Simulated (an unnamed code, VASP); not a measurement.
**Two plane-wave programs on Be2SbP3**

```xyz
6
Lattice="2.5904 -3.8805 0.0000 2.5904 3.8805 0.0000 0.0000 0.0000 4.8700" Properties=species:S:1:pos:R:3 pbc="T T T"
Be    2.5904    1.5564    0.0000
Be    2.5904   -1.5564    0.0000
Sb    0.0000    0.0000    2.4350
P     2.5904   -1.2002    2.4350
P     2.5904    1.2002    2.4350
P     0.0000    0.0000    0.0000
```

Alike in both runs: functional PBE; k mesh 4 × 4 × 4; occupations gaussian, width 0.1 eV; no spin polarisation.

The unnamed code relaxed the structure, and its values are those at the end. VASP's run is a single point on that final structure, the one shown.

|  | VASP | unnamed code |
| --- | --- | --- |
| version | VASP 6.6.1 | unnamed code |
| potentials or method | VASP PAW PBE potentials, release 64 (Be, Sb, P) | scalar-relativistic, plane waves, PAW |
| plane-wave cutoff (eV) | 520 | 420 |
| valence electrons in the cell | 24 | 34 |

|  | VASP | unnamed code | unnamed code less VASP |
| --- | --- | --- | --- |
| gap on the k mesh at the Fermi level (eV) | none | none | - |
| pressure (GPa) | 0.0 | 0.0 | -0.06 |
| rms of the force components (eV/Å) | 0.009 | 0.003 | -0.0067 |

A gap of «none» marks a metal or a gap that the smearing closes. VASP's potentials hold 24 valence electrons a cell and the unnamed code's 34, so a difference there can come from the potentials and not from the codes.

The k mesh is coarse, so the values compare programs but aren't converged. Neither program's run includes spin-orbit coupling.

Run times:

- unnamed code: 19 s of wall time on 1 thread of an Intel Xeon 6975P-C (Granite Rapids), started by `dft run input.yaml --threads 1 --pin off --max-ram 2560MiB --backend cpu --events-out ev --progress --plain --runs-dir out`.

Each time is that of a single run on a shared host, so it is rough. The unnamed code's time covers its whole relaxation, of 10 steps. The unnamed code was a development build.
